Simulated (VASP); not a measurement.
# Al2Ni3 (Pm-3m) in VASP: single point with PBE

Aim: the single point of Al2Ni3 with PBE.

Program: VASP 6.6.1. These are calculated values, not measurements. Logs are shortened: lines on timing, memory, paths and dates and some standing lists are left out, and cuts for length are marked.

## Step 1: The cell of the first run

Symmetry: Pm-3m, No. 221, cubic system. The conventional cell has a = 3.949 Å, b = 3.949 Å, c = 3.949 Å, α = 90.00°, β = 90.00°, γ = 90.00°. Within 3.7 Å of Al (site symmetry m-3m) lie 12 Ni at 2.79 Å and 8 Al at 3.42 Å. Within 2.6 Å of Al (site symmetry m-3m) lie 6 Ni at 1.97 Å. Ni (site symmetry 4/mmm) has 2 Al at 1.97 Å within 2.6 Å.

## Step 2: Single point, PBE, collinear spin, ferromagnetic start

File INCAR:

```
SYSTEM = Al2Ni3
PREC     = Accurate       ! precision mode
ENCUT    = 520            ! plane-wave cutoff, eV
EDIFF    = 1E-6           ! SCF threshold, eV
ISMEAR   = 0              ! smearing method
SIGMA    = 0.1            ! smearing width, eV
LREAL    = .FALSE.        ! projectors in reciprocal space
LASPH    = .TRUE.         ! aspherical terms in the spheres
NELM     = 150            ! most SCF steps
ALGO     = Normal         ! electronic algorithm
ISIF     = 2              ! what is computed and relaxed
LWAVE    = .FALSE.        ! write WAVECAR
LCHARG   = .FALSE.        ! write CHGCAR
ISPIN    = 2              ! spin polarisation
MAGMOM   = 0 0 2 2 2      ! initial moments
LORBIT   = 11             ! projections on sites
LMAXMIX  = 4              ! l up to which the mixer works
GGA      = PE             ! functional
NBANDS   = 30             ! bands
```

File KPOINTS:

```
Automatic mesh
0
G
  4 4 4
  0 0 0
```

File POSCAR:

```
Al2Ni3
1.0
    3.9494901100      0.0000000000      0.0000000000
    0.0000000000      3.9494901100      0.0000000000
    0.0000000000      0.0000000000      3.9494901100
Al Ni
2 3
Direct
    0.5000000000      0.5000000000      0.5000000000
    0.0000000000      0.0000000000      0.0000000000
    0.5000000000      0.0000000000      0.0000000000
    0.0000000000      0.5000000000      0.0000000000
    0.0000000000      0.0000000000      0.5000000000
```

Potentials or basis: VASP PAW PBE potentials, release 64 (Al, Ni).

On the command line:

```sh
cat potpaw_PBE.64/Al/POTCAR potpaw_PBE.64/Ni/POTCAR > POTCAR
mpirun -np 1 vasp_std > vasp.out
```

OUTCAR:

```text
SYSTEM = Al2Ni3
   PREC = Accurate
   ENCUT = 520
   EDIFF = 1E-6
   ISMEAR = 0
   LREAL = .FALSE.
   LASPH = .TRUE.
   NELM = 150
   ISIF = 2
   ISPIN = 2
   LORBIT = 11
   GGA = PE

 ion  position               nearest neighbor table
   1  0.500  0.500  0.500-   3 2.79   4 2.79   5 2.79   3 2.79   4 2.79   3 2.79   5 2.79   3 2.79
                             4 2.79   5 2.79   4 2.79   5 2.79
   2  0.000  0.000  0.000-   3 1.97   4 1.97   5 1.97   5 1.97   4 1.97   3 1.97
   3  0.500  0.000  0.000-   2 1.97   2 1.97   4 2.79   5 2.79   1 2.79   5 2.79   1 2.79   4 2.79
                             1 2.79   1 2.79   4 2.79   5 2.79   5 2.79   4 2.79
   4  0.000  0.500  0.000-   2 1.97   2 1.97   3 2.79   5 2.79   1 2.79   5 2.79   1 2.79   3 2.79
                             5 2.79   5 2.79   1 2.79   3 2.79   1 2.79   3 2.79
   5  0.000  0.000  0.500-   2 1.97   2 1.97   3 2.79   4 2.79   1 2.79   3 2.79   4 2.79   1 2.79
                             4 2.79   4 2.79   1 2.79   3 2.79   3 2.79   1 2.79

  LATTYP: Found a simple cubic cell.
 ALAT       =     3.9494901100

  Lattice vectors:

 A1 = (   3.9494901100,   0.0000000000,   0.0000000000)
 A2 = (   0.0000000000,   3.9494901100,   0.0000000000)
 A3 = (   0.0000000000,   0.0000000000,   3.9494901100)

Analysis of symmetry for initial positions (statically):
=====================================================================
 Subroutine PRICEL returns:
 Original cell was already a primitive cell.

 Routine SETGRP: Setting up the symmetry group for a
 simple cubic supercell.

 Subroutine GETGRP returns: Found 48 space group operations
 (whereof 48 operations were pure point group operations)
 out of a pool of 48 trial point group operations.

The static configuration has the point symmetry O_h .

Analysis of symmetry for dynamics (positions and initial velocities):
=====================================================================
 Subroutine PRICEL returns:
 Original cell was already a primitive cell.

 Routine SETGRP: Setting up the symmetry group for a
 simple cubic supercell.

 Subroutine GETGRP returns: Found 48 space group operations
 (whereof 48 operations were pure point group operations)
 out of a pool of 48 trial point group operations.

The dynamic configuration has the point symmetry O_h .

Analysis of structural, dynamic, and magnetic symmetry:
=====================================================================
 Subroutine PRICEL returns:
 Original cell was already a primitive cell.

 Routine SETGRP: Setting up the symmetry group for a
 simple cubic supercell.

 Subroutine GETGRP returns: Found 48 space group operations
 (whereof 48 operations were pure point group operations)
 out of a pool of 48 trial point group operations.

The overall configuration has the point symmetry O_h .

 Subroutine INISYM returns: Found 48 space group operations
 (whereof 48 operations are pure point group operations),
 and found     1 'primitive' translations

----------------------------------------------------------------------------------------

                                     Primitive cell

  volume of cell :      61.6060

  direct lattice vectors                    reciprocal lattice vectors
     3.949490110  0.000000000  0.000000000     0.253197241  0.000000000  0.000000000
     0.000000000  3.949490110  0.000000000     0.000000000  0.253197241  0.000000000
     0.000000000  0.000000000  3.949490110     0.000000000  0.000000000  0.253197241

  length of vectors
     3.949490110  3.949490110  3.949490110     0.253197241  0.253197241  0.253197241

  position of ions in fractional coordinates (direct lattice)
     0.500000000  0.500000000  0.500000000
     0.000000000  0.000000000  0.000000000
     0.500000000  0.000000000  0.000000000
     0.000000000  0.500000000  0.000000000
     0.000000000  0.000000000  0.500000000

  ion indices of the primitive-cell ions
   primitive index   ion index
                 1           1
                 2           2
                 3           3
                 4           4
                 5           5

----------------------------------------------------------------------------------------

 KPOINTS: Automatic mesh

Automatic generation of k-mesh.
 Grid dimensions read from file:
 generate k-points for:    4    4    4

 Generating k-lattice:

  Cartesian coordinates                     Fractional coordinates (reciprocal lattice)
     0.063299310  0.000000000  0.000000000     0.250000000  0.000000000  0.000000000
     0.000000000  0.063299310  0.000000000     0.000000000  0.250000000  0.000000000
     0.000000000  0.000000000  0.063299310     0.000000000  0.000000000  0.250000000

  Length of vectors
     0.063299310  0.063299310  0.063299310

  Shift w.r.t. Gamma in fractional coordinates (k-lattice)
     0.000000000  0.000000000  0.000000000

 Subroutine IBZKPT returns following result:
 ===========================================

 Found     10 irreducible k-points:

 Following reciprocal coordinates:
            Coordinates               Weight
  0.000000  0.000000  0.000000      1.000000
  0.250000  0.000000  0.000000      6.000000
  0.500000  0.000000  0.000000      3.000000
  0.250000  0.250000  0.000000     12.000000
  0.500000  0.250000  0.000000     12.000000
  0.500000  0.500000  0.000000      3.000000
  0.250000  0.250000  0.250000      8.000000
  0.500000  0.250000  0.250000     12.000000
  0.500000  0.500000  0.250000      6.000000
  0.500000  0.500000  0.500000      1.000000
   k-points           NKPTS =     10   k-points in BZ     NKDIM =     10   number of bands    NBANDS=     30
   number of dos      NEDOS =    301   number of ions     NIONS =      5
   total plane-waves  NPLWV =  27000
   dimension x,y,z NGX =    30 NGY =   30 NGZ =   30
   dimension x,y,z NGXF=    60 NGYF=   60 NGZF=   60
   ions per type =               2   3
   NGX,Y,Z   is equivalent  to a cutoff of  12.63, 12.63, 12.63 a.u.
   NGXF,Y,Z  is equivalent  to a cutoff of  25.26, 25.26, 25.26 a.u.
 SYSTEM =  Al2Ni3
   PREC   = accura    normal or accurate (medium, high low for compatibility)
   ISTART =      0    job   : 0-new  1-cont  2-samecut
   ICHARG =      2    charge: 1-file 2-atom 10-const
   ISPIN  =      2    spin polarized calculation?
   LNONCOLLINEAR =      F non collinear calculations
   LSORBIT =      F    spin-orbit coupling
   LASPH  =      T    aspherical Exc in radial PAW
   ENCUT  =  520.0 eV  38.22 Ry    6.18 a.u.   7.34  7.34  7.34*2*pi/ulx,y,z
   NELM   =    150;   NELMIN=  2; NELMDL= -5     # of ELM steps
   EDIFF  = 0.1E-05   stopping-criterion for ELM
   LREAL  =      F    real-space projection
   EDIFFG = 0.1E-04   stopping-criterion for IOM
   NSW    =      0    number of steps for IOM
   IBRION =     -1    ionic relax: 0-MD 1-quasi-New 2-CG
   NFREE  =      0    steps in history (QN), initial steepest desc. (CG)
   ISIF   =      2    stress and relaxation
   ISYM   =      2    0-nonsym 1-usesym 2-fastsym
   POTIM  = 0.5000    time-step for ionic-motion
   TEBEG  =    0.0;   TEEND  =   0.0 temperature during run
   PSTRESS=    0.0 pullay stress
   NELECT =      36.0000    total number of electrons
   NUPDOWN=      -1.0000    fix difference up-down
   EMIN   =  10.00;   EMAX   =-10.00  energy-range for DOS
   EFERMI =   0.00;   METHOD = LEGACY
   ISMEAR =     0;   SIGMA  =   0.10  broadening in eV -4-tet -1-fermi 0-gaus
   EFERMI_NEDOS =   21; number of points for ismear=-14 and -15
   IALGO  =     38    algorithm
   IMIX   =      4    mixing-type and parameters
     AMIX     =   0.40;   BMIX     =  1.00
     AMIX_MAG =   1.60;   BMIX_MAG =  1.00
  volume/ion in A,a.u.               =      12.32        83.15
  Fermi-wavevector in a.u.,A,eV,Ry     =   1.368678  2.586426 25.487516  1.873280
  Thomas-Fermi vector in A             =   2.494621
   LORBIT       =     11    0 simple, 1 ext, 2 COOP (PROOUT), +10 PAW based schemes
   GGA     = PE    functional components
   LHFCALC =     F    Hartree Fock is set to
   AEXX    =    0.0000 exact exchange contribution
   IVDW    =     0    specifies the selected vdW correction
   LEPSILON=     F    determine dielectric tensor
   LRPA    =     F    only Hartree local field effects (RPA)
 spin polarized calculation
 Gauss-broadening in eV      SIGMA  =   0.10
  energy-cutoff  :      520.00
  volume of cell :       61.61
 maximum number of plane-waves:      1674
 NGX is ok and might be reduce to    30
   NGX = 15   NGY = 15   NGZ = 15

 number of electron      35.9999958 magnetization       0.0068301

 number of electron      35.9999958 magnetization      -0.0017247

 Free energy of the ion-electron system (eV)
  ---------------------------------------------------
  ext. energy  EPLUGINS =         0.00000000
  ---------------------------------------------------
  free energy    TOTEN  =       -20.49244806 eV

  energy without entropy =      -20.48199074  energy(sigma->0) =      -20.48721940

 E-fermi :   9.0967     XC(G=0): -11.8825

 val. band max:        8.9743836220   @ k =   0.5000   0.2500   0.2500
 cond. band min:       9.1527784038   @ k =   0.5000   0.2500   0.0000
 fundamental gap:      0.1783947818
 Fermi energy:         9.0966826964

 spin component 1

 k-point     1 :       0.0000    0.0000    0.0000
  band No.  band energies     occupation
      1      -1.2848      1.00000
      2       3.4335      1.00000
      3       5.3525      1.00000
      4       5.3525      1.00000
      5       5.3525      1.00000
      6       6.1265      1.00000
[... 22 lines left out ...]
     29      20.0692      0.00000
     30      20.0692      0.00000

 k-point     2 :       0.2500    0.0000    0.0000
  band No.  band energies     occupation
      1      -0.6961      1.00000
      2       3.2124      1.00000
      3       5.0724      1.00000
      4       5.4342      1.00000
      5       5.4794      1.00000
      6       5.4794      1.00000
[... 256 lines left out ...]
 k-point    10 :       0.5000    0.5000    0.5000
  band No.  band energies     occupation
      1       3.6631      1.00000
      2       3.6631      1.00000
      3       3.6631      1.00000
      4       4.0364      1.00000
      5       4.2732      1.00000
      6       6.5744      1.00000
[... 22 lines left out ...]
     29      24.1148      0.00000
     30      24.1158      0.00000
 Fermi energy:         9.0966826964

 spin component 2

 k-point     1 :       0.0000    0.0000    0.0000
  band No.  band energies     occupation
      1      -1.2848      1.00000
      2       3.4332      1.00000
      3       5.3521      1.00000
      4       5.3521      1.00000
      5       5.3521      1.00000
      6       6.1262      1.00000
[... 22 lines left out ...]
     29      20.0691      0.00000
     30      20.0691      0.00000

 k-point     2 :       0.2500    0.0000    0.0000
  band No.  band energies     occupation
      1      -0.6962      1.00000
      2       3.2123      1.00000
      3       5.0722      1.00000
      4       5.4338      1.00000
      5       5.4790      1.00000
      6       5.4790      1.00000
[... 256 lines left out ...]
 k-point    10 :       0.5000    0.5000    0.5000
  band No.  band energies     occupation
      1       3.6629      1.00000
      2       3.6629      1.00000
      3       3.6629      1.00000
      4       4.0361      1.00000
      5       4.2733      1.00000
      6       6.5743      1.00000
[... 22 lines left out ...]
     29      24.1139      0.00000
     30      24.1156      0.00000

------------------------ aborting loop because EDIFF is reached ----------------------------------------

  FORCE on cell =-STRESS in cart. coord.  units (eV):
  Direction    XX          YY          ZZ          XY          YZ          ZX
  --------------------------------------------------------------------------------------
  -------------------------------------------------------------------------------------
  Total       11.6729706     11.6729706     11.6729706     -0.0000000     -0.0000000      0.0000000
  in kB      303.5770117    303.5770117    303.5770117     -0.0000000     -0.0000000      0.0000000
  external PRESSURE =     303.5770117 kB  Pullay stress =       0.0000000 kB

 VOLUME and BASIS-vectors are now :
 -----------------------------------------------------------------------------
  energy-cutoff  :      520.00
  volume of cell :       61.61
      direct lattice vectors                 reciprocal lattice vectors
     3.949490110  0.000000000  0.000000000     0.253197241  0.000000000  0.000000000
     0.000000000  3.949490110  0.000000000     0.000000000  0.253197241  0.000000000
     0.000000000  0.000000000  3.949490110     0.000000000  0.000000000  0.253197241

 POSITION                                       TOTAL-FORCE (eV/Angst)
 -----------------------------------------------------------------------------------
      1.97475      1.97475      1.97475         0.000000      0.000000      0.000000
      0.00000      0.00000      0.00000         0.000000      0.000000      0.000000
      1.97475      0.00000      0.00000         0.000000      0.000000      0.000000
      0.00000      1.97475      0.00000         0.000000      0.000000      0.000000
      0.00000      0.00000      1.97475         0.000000      0.000000      0.000000
 -----------------------------------------------------------------------------------
    total drift:                                0.000000     -0.000000      0.000000

  FREE ENERGIE OF THE ION-ELECTRON SYSTEM (eV)
  ---------------------------------------------------
  free  energy   TOTEN  =       -20.4924480628 eV

  energy  without entropy=      -20.4819907380  energy(sigma->0) =      -20.48721940

 total charge

# of ion       s       p       d       tot
------------------------------------------
    1        0.358   0.302   0.000   0.660
    2        0.592   0.635   0.000   1.228
    3        0.480   0.509   8.598   9.587
    4        0.480   0.509   8.598   9.587
    5        0.480   0.509   8.598   9.587
--------------------------------------------------
tot          2.390   2.465  25.793  30.647

 magnetization (x)

# of ion       s       p       d       tot
------------------------------------------
    1       -0.000  -0.000   0.000  -0.000
    2        0.000   0.000   0.000   0.000
    3       -0.000  -0.000  -0.000  -0.000
    4       -0.000  -0.000  -0.000  -0.000
    5       -0.000  -0.000  -0.000  -0.000
--------------------------------------------------
tot         -0.000   0.000  -0.000  -0.000
```

Wall time 89 s (1 thread of Intel Xeon 6975P-C, shared host); peak memory 0.19 GiB.

What came out:

| Item | Value |
| --- | --- |
| Free energy | -20.4924 eV |
| Pressure | 30.4 GPa |
| Band gap on the k mesh | zero (filled and empty bands overlap) |
| Net moment | 0.00 μB per cell |
| Valence electrons inside the program's atomic spheres | Al 0.66, 1.23; Ni 9.59 |

Levels at points of the mesh, in eV from the Fermi level:
Spin up:
```tsv
k point	band 16	band 17	band 18	band 19	band 20	band 21
(0.00, 0.00, 0.00)	-1.08	-1.08	-1.08	-0.62	3.13	3.48
(0.50, 0.00, 0.00)	-1.13	-1.08	1.82	1.82	3.14	3.31
(0.50, 0.50, 0.00)	-1.13	-0.93	-0.48	-0.48	4.44	5.30
(0.50, 0.50, 0.50)	-1.19	-0.89	-0.89	-0.89	1.09	1.09
```
Spin down:
```
           k point  band 15  band 16  band 17  band 18  band 19  band 20  band 21  band 22
(0.00, 0.00, 0.00)    -1.49    -1.08    -1.08    -1.08    -0.62     3.13     3.48     3.48
(0.50, 0.00, 0.00)    -1.61    -1.13    -1.08     1.82     1.82     3.14     3.31     3.31
(0.50, 0.50, 0.00)    -1.41    -1.13    -0.93    -0.48    -0.48     4.44     5.30     5.30
(0.50, 0.50, 0.50)    -1.19    -1.19    -0.89    -0.89    -0.89     1.09     1.09     1.09
```

Caveat: the k points lie up to 0.40 Å⁻¹ apart; the starting moments collapsed, and a magnetic state may lie lower.
